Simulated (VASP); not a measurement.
Write the native input for VASP 6.6.1 that does the following.

```
Task                   : single point
Functional             : PBE
Potentials or basis    : VASP PAW PBE potentials, release 64 (Al)
Cutoff                 : 400 eV
k mesh                 : 15 × 15 × 1
Occupations            : methfessel-paxton, width 0.1 eV
Spin                   : no spin polarisation
Dipole correction      : yes
Further INCAR settings : ALGO = Normal; EDIFF = 1e-06; NBANDS = 14; NELMDL = -8
```

The structure of Al lies in POSCAR:

```
Al
1.0
    2.9361876875      0.0000000000      0.0000000000
   -1.4680938438      2.5428131277      0.0000000000
    0.0000000000      0.0000000000     28.5689838006
Al
4
Direct
    0.6666666667      0.3333333333      0.5449795977
    0.3333333333      0.6666666667      0.6255473261
    0.0000000000      1.0000000000      0.7062515099
    0.6666666667      0.3333333333      0.7879346468
```

The input as run:

INCAR

```
SYSTEM = Al
  PREC = Accurate
  ENCUT = 400
  EDIFF = 1E-6
  ISMEAR = 1
  SIGMA = 0.1
  LREAL = .FALSE.
  LASPH = .TRUE.
  NELM = 120
  ALGO = Normal
  ISIF = 2
  LWAVE = .FALSE.
  LCHARG = .FALSE.
  LDIPOL = .TRUE.
  IDIPOL = 3
  DIPOL = 0.5 0.5 0.666
  GGA = PE
  NBANDS = 14
  GGA_COMPAT = .FALSE.
  NELMDL = -8
```

KPOINTS

```
regular mesh
0
G
  15 15 1
  0 0 0
```

Potentials or basis: VASP PAW PBE potentials, release 64 (Al).

Run with:

```bash
$ cat potpaw_PBE.64/Al/POTCAR > POTCAR
$ mpirun -np 1 vasp_std > vasp.out
```

It gave:

```yaml
Largest_force: 0.111 eV/Å
Band_gap_on_the_k_mesh: zero (bands 6 and 7 overlap by 1.90 eV)
```

Run time: 110 s on 1 thread of Intel Xeon 8481C (shared host), peak memory 0.27 GiB.
